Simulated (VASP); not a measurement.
# MgSe (Fm-3m) in VASP: settings compared, part 2 of 2

VASP 6.6.1. Earlier steps stand in the parts before.

### Step 3. Single point, PBEsol+D4

This run uses another cell than the first one, of 19.83 Å³/atom, 0.984 times its volume.

File INCAR:

```
SYSTEM = MgSe
  ALGO = Normal
  EDIFF = 1E-6
  ENCUT = 600
  GGA = PS
  GGA_COMPAT = .False.
  ISIF = 2
  ISMEAR = -1
  IVDW = 13
  LASPH = .True.
  LCHARG = .False.
  LREAL = .False.
  LWAVE = .False.
  NBANDS = 11
  NELM = 120
  PREC = Accurate
  SIGMA = 0.05
```

File KPOINTS:

```
k-points
0
Gamma
  8 8 8
  0 0 0
```

File POSCAR:

```
MgSe
1.0
    0.0000000000      2.7066705755      2.7066705755
    2.7066705755      0.0000000000      2.7066705755
    2.7066705755      2.7066705755      0.0000000000
Se Mg
1 1
Direct
    0.5000000000      0.5000000000      0.5000000000
    0.0000000000      0.0000000000      0.0000000000
```

Potentials or basis: VASP PAW PBE potentials, release 64 (Se, Mg).

On the command line:

```sh
$ cat potpaw_PBE.64/Se/POTCAR potpaw_PBE.64/Mg/POTCAR > POTCAR
$ mpirun -np 1 vasp_std > vasp.out
```

OUTCAR:

```text
SYSTEM = MgSe
   EDIFF = 1E-6
   ENCUT = 600
   GGA = PS
   ISIF = 2
   ISMEAR = -1
   IVDW = 13
   LASPH = .True.
   LREAL = .False.
   NELM = 120
   PREC = Accurate

 ion  position               nearest neighbor table
   1  0.500  0.500  0.500-   2 2.71   2 2.71   2 2.71   2 2.71   2 2.71   2 2.71
   2  0.000  0.000  0.000-   1 2.71   1 2.71   1 2.71   1 2.71   1 2.71   1 2.71

  LATTYP: Found a face centered cubic cell.
 ALAT       =     5.4133411510

  Lattice vectors:

 A1 = (   0.0000000000,   2.7066705755,   2.7066705755)
 A2 = (   2.7066705755,   0.0000000000,   2.7066705755)
 A3 = (   2.7066705755,   2.7066705755,   0.0000000000)

Analysis of symmetry for initial positions (statically):
[... 33 lines left out ...]
                                     Primitive cell

  volume of cell :      39.6585

  direct lattice vectors                    reciprocal lattice vectors
     0.000000000  2.706670576  2.706670576    -0.184728797  0.184728797  0.184728797
     2.706670576  0.000000000  2.706670576     0.184728797 -0.184728797  0.184728797
     2.706670576  2.706670576  0.000000000     0.184728797  0.184728797 -0.184728797

  length of vectors
     3.827810237  3.827810237  3.827810237     0.319959662  0.319959662  0.319959662

  position of ions in fractional coordinates (direct lattice)
     0.500000000  0.500000000  0.500000000
     0.000000000  0.000000000  0.000000000

  ion indices of the primitive-cell ions
   primitive index   ion index
                 1           1
                 2           2

----------------------------------------------------------------------------------------

 KPOINTS: k-points

Automatic generation of k-mesh.
 Grid dimensions read from file:
 generate k-points for:    8    8    8

 Generating k-lattice:

  Cartesian coordinates                     Fractional coordinates (reciprocal lattice)
    -0.023091100  0.023091100  0.023091100     0.125000000  0.000000000  0.000000000
     0.023091100 -0.023091100  0.023091100     0.000000000  0.125000000  0.000000000
[... 83 lines left out ...]
   GGA     = PS    functional components
   LHFCALC =     F    Hartree Fock is set to
   AEXX    =    0.0000 exact exchange contribution
   IVDW    =    13    specifies the selected vdW correction
   LEPSILON=     F    determine dielectric tensor
   LRPA    =     F    only Hartree local field effects (RPA)
 non-spin polarized calculation
  energy-cutoff  :      600.00
  volume of cell :       39.66
 maximum number of plane-waves:      1363
   NGX = 15   NGY = 15   NGZ = 15

 number of electron       7.9999999 magnetization

 Free energy of the ion-electron system (eV)
  ---------------------------------------------------
  ext. energy  EPLUGINS =         0.00000000
  ---------------------------------------------------
  free energy    TOTEN  =        -8.10303148 eV

  energy without entropy =       -8.10303148  energy(sigma->0) =       -8.10303148

 E-fermi :   4.2379     XC(G=0):  -9.7045

 val. band max:        3.3216481607   @ k =   0.0000   0.0000   0.0000
 cond. band min:       5.1164646905   @ k =   0.5000   0.5000   0.0000
 fundamental gap:      1.7948165298
 Fermi energy:         4.2378895721

 k-point     1 :       0.0000    0.0000    0.0000
  band No.  band energies     occupation
      1      -9.7680      2.00000
      2       3.3216      2.00000
      3       3.3216      2.00000
      4       3.3216      2.00000
      5       5.9624      0.00000
      6      10.6454      0.00000
      7      10.6454      0.00000
      8      10.6454      0.00000
      9      13.2993      0.00000
     10      13.2993      0.00000
     11      14.1388      0.00000
[... 309 lines left out ...]
 k-point    24 :      -0.3750    0.2500    0.1250
  band No.  band energies     occupation
      1      -8.4088      2.00000
      2      -1.2611      2.00000
      3       0.9924      2.00000
      4       2.0486      2.00000
      5       8.0705      0.00000
      6       8.6910      0.00000
      7      11.0995      0.00000
      8      12.4218      0.00000
      9      14.3850      0.00000
     10      15.1701      0.00000
     11      17.4347      0.00000

 [... further k-points ...]

------------------------ aborting loop because EDIFF is reached ----------------------------------------

  DFT-D4 for vdW energy calculation

  Edisp (eV):   -0.35301

  FORCE on cell =-STRESS in cart. coord.  units (eV):
  Direction    XX          YY          ZZ          XY          YZ          ZX
  --------------------------------------------------------------------------------------
  -------------------------------------------------------------------------------------
  Total      -0.01314    -0.01314    -0.01314     0.00000     0.00000     0.00000
  in kB      -0.53087    -0.53087    -0.53087     0.00000     0.00000     0.00000
  external pressure =       -0.53 kB  Pullay stress =        0.00 kB

 VOLUME and BASIS-vectors are now :
 -----------------------------------------------------------------------------
  energy-cutoff  :      600.00
  volume of cell :       39.66
      direct lattice vectors                 reciprocal lattice vectors
     0.000000000  2.706670576  2.706670576    -0.184728797  0.184728797  0.184728797
     2.706670576  0.000000000  2.706670576     0.184728797 -0.184728797  0.184728797
     2.706670576  2.706670576  0.000000000     0.184728797  0.184728797 -0.184728797

 POSITION                                       TOTAL-FORCE (eV/Angst)
 -----------------------------------------------------------------------------------
      2.70667      2.70667      2.70667         0.000000      0.000000      0.000000
      0.00000      0.00000      0.00000        -0.000000     -0.000000     -0.000000
 -----------------------------------------------------------------------------------
    total drift:                               -0.000000     -0.000000      0.000000

  FREE ENERGIE OF THE ION-ELECTRON SYSTEM (eV)
  ---------------------------------------------------
  free  energy   TOTEN  =        -8.4560446430 eV

  energy  without entropy=       -8.4560446425  energy(sigma->0) =       -8.45604464
```

OSZICAR:

```text
N       E                     dE             d eps       ncg     rms          rms(c)
DAV:   1     0.249681326840E+02    0.24968E+02   -0.36867E+03   646   0.658E+02
DAV:   2    -0.687661727534E+01   -0.31845E+02   -0.30154E+02   788   0.100E+02
DAV:   3    -0.838828002853E+01   -0.15117E+01   -0.15091E+01   784   0.237E+01
DAV:   4    -0.839655151584E+01   -0.82715E-02   -0.82709E-02   730   0.200E+00
DAV:   5    -0.839659625512E+01   -0.44739E-04   -0.44739E-04   784   0.154E-01    0.296E+00
DAV:   6    -0.815028604363E+01    0.24631E+00   -0.41288E-01   701   0.239E+00    0.186E+00
DAV:   7    -0.810529119326E+01    0.44995E-01   -0.18615E-01   728   0.170E+00    0.885E-01
DAV:   8    -0.810312698298E+01    0.21642E-02   -0.78498E-03   695   0.452E-01    0.230E-01
DAV:   9    -0.810303481574E+01    0.92167E-04   -0.29253E-04   731   0.876E-02    0.106E-01
DAV:  10    -0.810303398614E+01    0.82960E-06   -0.98685E-05   695   0.410E-02    0.279E-02
DAV:  11    -0.810303143513E+01    0.25510E-05   -0.94952E-06   689   0.132E-02    0.438E-03
DAV:  12    -0.810303148219E+01   -0.47063E-07   -0.38096E-07   349   0.355E-03
   1 F= -.84560446E+01 E0= -.84560446E+01  d E =-.557752E-09
```

stdout:

```text
POSCAR found type information on POSCAR SeMg
 POSCAR found :  2 types and       2 ions
 scaLAPACK will be used
 -----------------------------------------------------------------------------
|                                                                             |
|                                                                             |
|     You enforced a specific xc type in the INCAR file but a different       |
|     I HOPE YOU KNOW WHAT YOU ARE DOING!                                     |
|                                                                             |
 -----------------------------------------------------------------------------

 LDA part: xc-table for (Slater+PW92), standard interpolation
 POSCAR, INCAR and KPOINTS ok, starting setup
 FFT: planning ... GRIDC
 FFT: planning ... GRID_SOFT
 FFT: planning ... GRID
 WAVECAR not read
 entering main loop
```

It took 12 s on 1 thread of Intel Xeon Platinum 8488C (Sapphire Rapids), shared host; peak memory 0.18 GiB.

What came out:

```yaml
Free_energy: -8.4560 eV
Pressure: -0.1 GPa
Band_gap_on_the_k_mesh: 1.79 eV, indirect (least direct gap 2.64 eV)
Dispersion_energy_per_atom: -0.177 eV
```

Levels at points of the mesh, in eV from the valence-band top:
```csv
k point,band 2,band 3,band 4,band 5,band 6,band 7
"(0.00, 0.00, 0.00)",0.00,0.00,0.00,2.64,7.32,7.32
"(0.50, 0.00, 0.00)",-5.11,-0.62,-0.62,3.73,6.07,6.07
"(0.50, 0.50, 0.00)",-4.43,-1.86,-1.86,1.79,3.78,11.84
```

Caveat: the PAW data sets were made with another functional, which shifts forces and pressure a little.
